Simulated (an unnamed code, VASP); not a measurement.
MgF2: VASP beside the unnamed code

The input INCAR:

```
ALGO     = Normal         # electronic algorithm
EDIFF    = 1E-6           # SCF threshold, eV
ENCUT    = 600            # plane-wave cutoff, eV
GGA      = PE             # functional
GGA_COMPAT= False        
ISIF     = 2              # what is computed and relaxed
ISMEAR   = 0              # smearing method
LASPH    = True           # aspherical terms in the spheres
LCHARG   = False          # write CHGCAR
LREAL    = False          # projectors in reciprocal space
LWAVE    = False          # write WAVECAR
NBANDS   = 15             # bands
NELM     = 120            # most SCF steps
PREC     = Accurate       # precision mode
SIGMA    = 0.1            # smearing width, eV
```

The input KPOINTS:

```
k-points
0
Gamma
  6 6 6
```

POSCAR

```
MgF2
1.0
    0.0000000000      2.4992184201      2.4992184201
    2.4992184201      0.0000000000      2.4992184201
    2.4992184201      2.4992184201      0.0000000000
Mg F
1 2
Direct
    0.0000000000      0.0000000000      0.0000000000
    0.2500000000      0.2500000000      0.2500000000
    0.7500000000      0.7500000000      0.7500000000
```

Input for the unnamed code:

```yaml
crystal:
  lattice:
    - [0.0, 2.4992184201, 2.4992184201]
    - [2.4992184201, 0.0, 2.4992184201]
    - [2.4992184201, 2.4992184201, 0.0]
  atoms:
    - { symbol: Mg, position: [0.0, 0.0, 0.0] }
    - { symbol: F, position: [0.25, 0.25, 0.25] }
    - { symbol: F, position: [0.75, 0.75, 0.75] }
basis:
  ecutwfc: 420
kpoints:
  mp_grid: { grid: [6, 6, 6] }
hamiltonian:
  xc: pbe
scf:
  occupations: { method: gaussian, width: 0.1 }
  lower_state_search: "off"
output:
  forces: true
  stress: true
  eigenvalues: true
```

Change from the starting cell: species swapped into the CaF2 type (Fm-3m, No. 225).

Alike in both runs: task single point; functional PBE; k mesh 6 × 6 × 6; occupations gaussian, width 0.1 eV; no spin polarisation.

|  | VASP | unnamed code |
| --- | --- | --- |
| version | VASP 6.6.1 | unnamed code |
| potentials or method | VASP PAW PBE potentials, release 64 (Mg, F), cutoff 600 eV | scalar-relativistic, plane waves, PAW |
| valence electrons in the cell | 16 | 24 |

```tsv
	VASP	unnamed code	unnamed code less VASP
gap on the k mesh at the Fermi level (eV)	6.15	6.18	+0.039
least direct gap on the mesh (eV)	6.78	6.82	+0.037
pressure (GPa)	-1.1	0.0	+1.12
```

The functional is the same, so the differences come from potentials, cutoffs and numerics. VASP's potentials hold 16 valence electrons a cell and the unnamed code's 24, so a difference there can come from the potentials and not from the codes.

How long it took:

- unnamed code: 2.7 s of wall time on 1 thread of an Intel Xeon at 2.5 GHz (Skylake/Cascade Lake), started by `dft run input.yaml --threads 1 --pin off --max-ram 2560MiB --backend cpu --events-out ev --progress --plain --runs-dir out`.

Each run was timed once on a host shared with other jobs, which can slow it. A run may also have computed things that aren't shown. The unnamed code was a development build. These times show the scale of the cost.
